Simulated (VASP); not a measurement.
Set up this calculation in VASP 6.6.1, as the native input.

| Quantity | Value |
| --- | --- |
| Task | single point |
| Functional | PBEsol |
| Potentials or basis | VASP PAW PBE potentials, release 64 (Ru_pv) |
| Cutoff | 520 eV |
| k mesh | 16 × 16 × 16 |
| Occupations | fermi-dirac, width 0.05 eV |
| Spin | no spin polarisation |
| Dipole correction | no |
| Further INCAR settings | ALGO = Normal; EDIFF = 1e-06; NBANDS = 13 |

The structure of Ru lies in POSCAR:

```
Ru
1.0
    0.0000000000      1.9054056433      1.9054056433
    1.9054056433      0.0000000000      1.9054056433
    1.9054056433      1.9054056433      0.0000000000
Ru
1
Direct
    0.0000000000      0.0000000000      0.0000000000
```

This isn't the form of Ru at room conditions, which is hcp.

These files were run (other wordings do the same):

INCAR

```
PREC     = Accurate       # precision mode
ENCUT    = 520            # plane-wave cutoff, eV
EDIFF    = 1E-6           # SCF threshold, eV
ISMEAR   = -1             # smearing method
SIGMA    = 0.05           # smearing width, eV
LREAL    = F              # projectors in reciprocal space
LASPH    = T              # aspherical terms in the spheres
NELM     = 80             # most SCF steps
ALGO     = Normal         # electronic algorithm
ISIF     = 2              # what is computed and relaxed
LWAVE    = F              # write WAVECAR
LCHARG   = T              # write CHGCAR
GGA      = PS             # functional
LELF     = T              # ELF
LVHAR    = T            
NBANDS   = 13             # bands
```

KPOINTS

```
regular mesh
0
Gamma
  16 16 16
```

Potentials or basis: VASP PAW PBE potentials, release 64 (Ru_pv).

The run is started by

```bash
$ cat potpaw_PBE.64/Ru_pv/POTCAR > POTCAR
$ mpirun -np 1 vasp_std > vasp.out
```

It gave:

```
Pressure               : -10.6 GPa
Band gap on the k mesh : zero (bands 7 and 8 overlap by 3.51 eV)
```

Caveat: the cell stands under tension; the PAW data sets were made with another functional, which shifts forces and pressure a little.

Wall time 16 s on 1 thread of Intel(R) Xeon(R) Platinum 8488C (Sapphire Rapids) (shared host), peak memory 0.14 GiB.
